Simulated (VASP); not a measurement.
# GaAg2SbS (P4/mmm) in VASP: a series of runs

The runs below take GaAg2SbS through relaxation of cell and atoms, single point, with PBE.

All numbers are computed with VASP 6.6.1; they aren't measurements. Logs are shortened: lines on timing, memory, paths and dates and some standing lists are left out, and cuts for length are marked.

**1. The cell of the first run**

The structure is tetragonal, space group P4/mmm (No. 123). Conventional cell: a = 4.423 Å, b = 4.423 Å, c = 6.874 Å, α = 90.00°, β = 90.00°, γ = 90.00°. Ga (site symmetry 4/mmm) has 4 Ag at 2.21 Å within 2.9 Å. Within 2.9 Å of Ag (site symmetry mmm) lie 2 Ga at 2.21 Å and 2 S at 2.21 Å. Sb (site symmetry 4/mmm) has 2 Ga at 3.44 Å and 8 Ag at 4.09 Å and 4 Sb at 4.42 Å and 8 S at 4.65 Å within 4.7 Å. S (site symmetry 4/mmm) has 4 Ag at 2.21 Å within 2.9 Å.

The cell was generated, and may not be a known phase.

**2. Relaxation of cell and atoms, PBE**

Contents of INCAR:

```
SYSTEM = GaAg2SbS
PREC     = Accurate       ! precision mode
ENCUT    = 500            ! plane-wave cutoff, eV
EDIFF    = 1E-7           ! SCF threshold, eV
ISMEAR   = 0              ! smearing method
SIGMA    = 0.15           ! smearing width, eV
LREAL    = .False.        ! projectors in reciprocal space
LASPH    = .True.         ! aspherical terms in the spheres
NELM     = 120            ! most SCF steps
ALGO     = Normal         ! electronic algorithm
ISIF     = 3              ! what is computed and relaxed
LWAVE    = .False.        ! write WAVECAR
LCHARG   = .False.        ! write CHGCAR
GGA      = PE             ! functional
IBRION   = 2              ! ionic algorithm
NSW      = 36             ! ionic steps
EDIFFG   = -0.08          ! ionic threshold
GGA_COMPAT= .False.      
NELMIN   = 4
```

Contents of KPOINTS:

```
regular mesh
0
Gamma
  3 3 2
  0 0 0
```

Contents of POSCAR:

```
GaAg2SbS
1.0
    4.4233176900      0.0000000000      0.0000000000
    0.0000000000      4.4233176900      0.0000000000
    0.0000000000      0.0000000000      6.8738977500
Ga Ag Sb S
1 2 1 1
Direct
    0.5000000000      0.5000000000      0.5000000000
    0.0000000000      0.5000000000      0.5000000000
    0.5000000000      0.0000000000      0.5000000000
    0.5000000000      0.5000000000      0.0000000000
    0.0000000000      0.0000000000      0.5000000000
```

Potentials or basis: VASP PAW PBE potentials, release 64 (Ga_d, Ag, Sb, S).

On the command line:

```sh
> cat potpaw_PBE.64/Ga_d/POTCAR potpaw_PBE.64/Ag/POTCAR potpaw_PBE.64/Sb/POTCAR potpaw_PBE.64/S/POTCAR > POTCAR
> mpirun -np 1 vasp_std > vasp.out
```

OUTCAR:

```text
SYSTEM = GaAg2SbS
   PREC = Accurate
   ENCUT = 500
   EDIFF = 1E-7
   ISMEAR = 0
   LREAL = .False.
   LASPH = .True.
   NELM = 120
   ISIF = 3
   GGA = PE
   IBRION = 2
   NSW = 36
   EDIFFG = -0.08
   NELMIN = 4

 ion  position               nearest neighbor table
   1  0.500  0.500  0.500-   2 2.21   3 2.21   3 2.21   2 2.21
   2  0.000  0.500  0.500-   1 2.21   5 2.21   5 2.21   1 2.21   3 3.13   3 3.13   3 3.13   3 3.13

   3  0.500  0.000  0.500-   1 2.21   5 2.21   1 2.21   5 2.21   2 3.13   2 3.13   2 3.13   2 3.13

   4  0.500  0.500  0.000-
   5  0.000  0.000  0.500-   2 2.21   3 2.21   2 2.21   3 2.21

  LATTYP: Found a simple tetragonal cell.
 ALAT       =     4.4233176900
 C/A-ratio  =     1.5540140301

  Lattice vectors:

 A1 = (   4.4233176900,   0.0000000000,   0.0000000000)
 A2 = (   0.0000000000,   4.4233176900,   0.0000000000)
 A3 = (   0.0000000000,   0.0000000000,   6.8738977500)

Analysis of symmetry for initial positions (statically):
=====================================================================
 Subroutine PRICEL returns:
 Original cell was already a primitive cell.

 Routine SETGRP: Setting up the symmetry group for a
 simple tetragonal supercell.

 Subroutine GETGRP returns: Found 16 space group operations
 (whereof 16 operations were pure point group operations)
 out of a pool of 16 trial point group operations.

The static configuration has the point symmetry D_4h.

Analysis of symmetry for dynamics (positions and initial velocities):
=====================================================================
 Subroutine PRICEL returns:
 Original cell was already a primitive cell.

 Routine SETGRP: Setting up the symmetry group for a
 simple tetragonal supercell.

 Subroutine GETGRP returns: Found 16 space group operations
 (whereof 16 operations were pure point group operations)
 out of a pool of 16 trial point group operations.

The dynamic configuration has the point symmetry D_4h.

 Subroutine INISYM returns: Found 16 space group operations
 (whereof 16 operations are pure point group operations),
 and found     1 'primitive' translations

----------------------------------------------------------------------------------------

                                     Primitive cell

  volume of cell :     134.4929

  direct lattice vectors                    reciprocal lattice vectors
     4.423317690  0.000000000  0.000000000     0.226074650  0.000000000  0.000000000
     0.000000000  4.423317690  0.000000000     0.000000000  0.226074650  0.000000000
     0.000000000  0.000000000  6.873897750     0.000000000  0.000000000  0.145477870

  length of vectors
     4.423317690  4.423317690  6.873897750     0.226074650  0.226074650  0.145477870

  position of ions in fractional coordinates (direct lattice)
     0.500000000  0.500000000  0.500000000
     0.000000000  0.500000000  0.500000000
     0.500000000  0.000000000  0.500000000
     0.500000000  0.500000000  0.000000000
     0.000000000  0.000000000  0.500000000

  ion indices of the primitive-cell ions
   primitive index   ion index
                 1           1
                 2           2
                 3           3
                 4           4
                 5           5

----------------------------------------------------------------------------------------

 KPOINTS: regular mesh

Automatic generation of k-mesh.
 Grid dimensions read from file:
 generate k-points for:    3    3    2

 Generating k-lattice:

  Cartesian coordinates                     Fractional coordinates (reciprocal lattice)
     0.075358217  0.000000000  0.000000000     0.333333333  0.000000000  0.000000000
     0.000000000  0.075358217  0.000000000     0.000000000  0.333333333  0.000000000
     0.000000000  0.000000000  0.072738935     0.000000000  0.000000000  0.500000000

  Length of vectors
     0.075358217  0.075358217  0.072738935

  Shift w.r.t. Gamma in fractional coordinates (k-lattice)
     0.000000000  0.000000000  0.000000000

 Subroutine IBZKPT returns following result:
 ===========================================

 Found      6 irreducible k-points:

 Following reciprocal coordinates:
            Coordinates               Weight
  0.000000  0.000000  0.000000      1.000000
  0.333333  0.000000  0.000000      4.000000
  0.333333  0.333333  0.000000      4.000000
  0.000000  0.000000  0.500000      1.000000
  0.333333  0.000000  0.500000      4.000000
  0.333333  0.333333  0.500000      4.000000
   k-points           NKPTS =      6   k-points in BZ     NKDIM =      6   number of bands    NBANDS=     27
   number of dos      NEDOS =    301   number of ions     NIONS =      5
   total plane-waves  NPLWV =  51200
   dimension x,y,z NGX =    32 NGY =   32 NGZ =   50
   dimension x,y,z NGXF=    64 NGYF=   64 NGZF=  100
   ions per type =               1   2   1   1
   NGX,Y,Z   is equivalent  to a cutoff of  12.03, 12.03, 12.09 a.u.
   NGXF,Y,Z  is equivalent  to a cutoff of  24.05, 24.05, 24.19 a.u.
 SYSTEM =  GaAg2SbS
   PREC   = accura    normal or accurate (medium, high low for compatibility)
   ISTART =      0    job   : 0-new  1-cont  2-samecut
   ICHARG =      2    charge: 1-file 2-atom 10-const
   ISPIN  =      1    spin polarized calculation?
   LNONCOLLINEAR =      F non collinear calculations
   LSORBIT =      F    spin-orbit coupling
   LASPH  =      T    aspherical Exc in radial PAW
   ENCUT  =  500.0 eV  36.75 Ry    6.06 a.u.   8.06  8.06 12.53*2*pi/ulx,y,z
   NELM   =    120;   NELMIN=  4; NELMDL= -5     # of ELM steps
   EDIFF  = 0.1E-06   stopping-criterion for ELM
   LREAL  =      F    real-space projection
   EDIFFG = -.8E-01   stopping-criterion for IOM
   NSW    =     36    number of steps for IOM
   IBRION =      2    ionic relax: 0-MD 1-quasi-New 2-CG
   NFREE  =      1    steps in history (QN), initial steepest desc. (CG)
   ISIF   =      3    stress and relaxation
   ISYM   =      2    0-nonsym 1-usesym 2-fastsym
   POTIM  = 0.5000    time-step for ionic-motion
   TEBEG  =    0.0;   TEEND  =   0.0 temperature during run
   PSTRESS=    0.0 pullay stress
   NELECT =      46.0000    total number of electrons
   NUPDOWN=      -1.0000    fix difference up-down
   EMIN   =  10.00;   EMAX   =-10.00  energy-range for DOS
   EFERMI =   0.00;   METHOD = LEGACY
   ISMEAR =     0;   SIGMA  =   0.15  broadening in eV -4-tet -1-fermi 0-gaus
   EFERMI_NEDOS =   21; number of points for ismear=-14 and -15
   IALGO  =     38    algorithm
   IMIX   =      4    mixing-type and parameters
     AMIX     =   0.40;   BMIX     =  1.00
     AMIX_MAG =   1.60;   BMIX_MAG =  1.00
  volume/ion in A,a.u.               =      26.90       181.52
  Fermi-wavevector in a.u.,A,eV,Ry     =   1.144883  2.163515 17.833924  1.310756
  Thomas-Fermi vector in A             =   2.281573
   LORBIT       =      0    0 simple, 1 ext, 2 COOP (PROOUT), +10 PAW based schemes
   GGA     = PE    functional components
   LHFCALC =     F    Hartree Fock is set to
   AEXX    =    0.0000 exact exchange contribution
   IVDW    =     0    specifies the selected vdW correction
   LEPSILON=     F    determine dielectric tensor
   LRPA    =     F    only Hartree local field effects (RPA)
 conjugate gradient relaxation of ions
 non-spin polarized calculation
 Gauss-broadening in eV      SIGMA  =   0.15
  energy-cutoff  :      500.00
  volume of cell :      134.49
 maximum number of plane-waves:      3430
   NGX = 17   NGY = 17   NGZ = 25

--------------------------------------- Ionic step        1  -------------------------------------------

 number of electron      46.0000020 magnetization

 Free energy of the ion-electron system (eV)
  ---------------------------------------------------
  ext. energy  EPLUGINS =         0.00000000
  ---------------------------------------------------
  free energy    TOTEN  =        -9.38322865 eV

  energy without entropy =       -9.35827481  energy(sigma->0) =       -9.37075173

------------------------ aborting loop because EDIFF is reached ----------------------------------------

  FORCE on cell =-STRESS in cart. coord.  units (eV):
  Direction    XX          YY          ZZ          XY          YZ          ZX
  --------------------------------------------------------------------------------------
  -------------------------------------------------------------------------------------
  Total       32.8348207     32.8348207     -4.9508573      0.0000000     -0.0000000      0.0000000
  in kB      391.1523096    391.1523096    -58.9782194      0.0000000     -0.0000000      0.0000000
  external PRESSURE =     241.1087999 kB  Pullay stress =       0.0000000 kB
[... 180 lines left out ...]
  energy  without entropy=      -14.8814841804  energy(sigma->0) =      -14.90143503

--------------------------------------- Ionic step        6  -------------------------------------------

 number of electron      45.9999937 magnetization

 E-fermi :   5.8299     XC(G=0): -10.1951

 val. band max:        5.7581815940   @ k =   0.0000   0.0000   0.0000
 cond. band min:       5.8500326410   @ k =   0.3333   0.3333   0.0000
 fundamental gap:      0.0918510470
 Fermi energy:         5.8298641992

 k-point     1 :       0.0000    0.0000    0.0000
  band No.  band energies     occupation
      1     -11.4866      2.00000
      2     -10.7983      2.00000
      3     -10.7983      2.00000
      4     -10.4760      2.00000
      5     -10.4036      2.00000
      6      -6.9020      2.00000
[... 283 lines left out ...]
  energy  without entropy=      -14.9900011069  energy(sigma->0) =      -15.00697577

--------------------------------------- Ionic step        9  -------------------------------------------

 number of electron      45.9999935 magnetization

 Free energy of the ion-electron system (eV)
  ---------------------------------------------------
  ext. energy  EPLUGINS =         0.00000000
  ---------------------------------------------------
  free energy    TOTEN  =       -15.02577377 eV

  energy without entropy =      -14.99111062  energy(sigma->0) =      -15.00844219

 E-fermi :   3.2849     XC(G=0):  -8.8761

 val. band max:        3.1452249952   @ k =   0.3333   0.0000   0.5000
 cond. band min:       3.3440405500   @ k =   0.3333   0.3333   0.0000
 fundamental gap:      0.1988155548
 Fermi energy:         3.2849037581

 k-point     1 :       0.0000    0.0000    0.0000
  band No.  band energies     occupation
      1     -11.6446      2.00000
      2     -11.6133      2.00000
      3     -11.5291      2.00000
      4     -11.5244      2.00000
      5     -11.5244      2.00000
      6      -8.9007      2.00000
[... 201 lines left out ...]
  FREE ENERGIE OF THE ION-ELECTRON SYSTEM (eV)
  ---------------------------------------------------
  free  energy   TOTEN  =       -15.0257737662 eV

  energy  without entropy=      -14.9911106157  energy(sigma->0) =      -15.00844219

 reached required accuracy - stopping structural energy minimisation
```

It took 4.1 min on 1 thread of Intel Xeon (Emerald Rapids), shared host; peak memory 0.24 GiB.

What came out:

```
Free energy                           : -15.0258 eV
Relaxed volume                        : 28.28 Å³/atom
Relaxed cell                          : a = 5.189 Å, b = 5.189 Å, c = 5.251 Å, α = 90.00°, β = 90.00°, γ = 90.00°
Space group after relaxing (to 0.1 Å) : P4/mmm (No. 123)
Pressure after relaxing               : -0.3 GPa
Band gap on the k mesh                : zero (bands 23 and 24 overlap by 0.83 eV)
```

Final structure:
```cif
data_structure
_symmetry_space_group_name_H-M 'P 1'
_symmetry_Int_Tables_number 1
_cell_length_a 5.1888
_cell_length_b 5.1888
_cell_length_c 5.2513
_cell_angle_alpha 90.000
_cell_angle_beta 90.000
_cell_angle_gamma 90.000
_cell_volume 141.38
loop_
_atom_site_label
_atom_site_type_symbol
_atom_site_fract_x
_atom_site_fract_y
_atom_site_fract_z
_atom_site_occupancy
Ga1 Ga 0.50000 0.50000 0.50000 1
Ag1 Ag 0.00000 0.50000 0.50000 1
Ag2 Ag 0.50000 0.00000 0.50000 1
Sb1 Sb 0.50000 0.50000 0.00000 1
S1 S 0.00000 0.00000 0.50000 1
```

Caveat: the k points lie up to 0.60 Å⁻¹ apart in the final cell, too coarse for converged energies and pressures of a metal; a cell axis changed by over 15 % at a fixed basis, so the end point is rough; spin-orbit coupling is left out, which moves the levels of the heavy elements.

(Part 1 of 2 ends here.)

The gap in the log of VASP goes by the Fermi energy; the results here count the filled bands.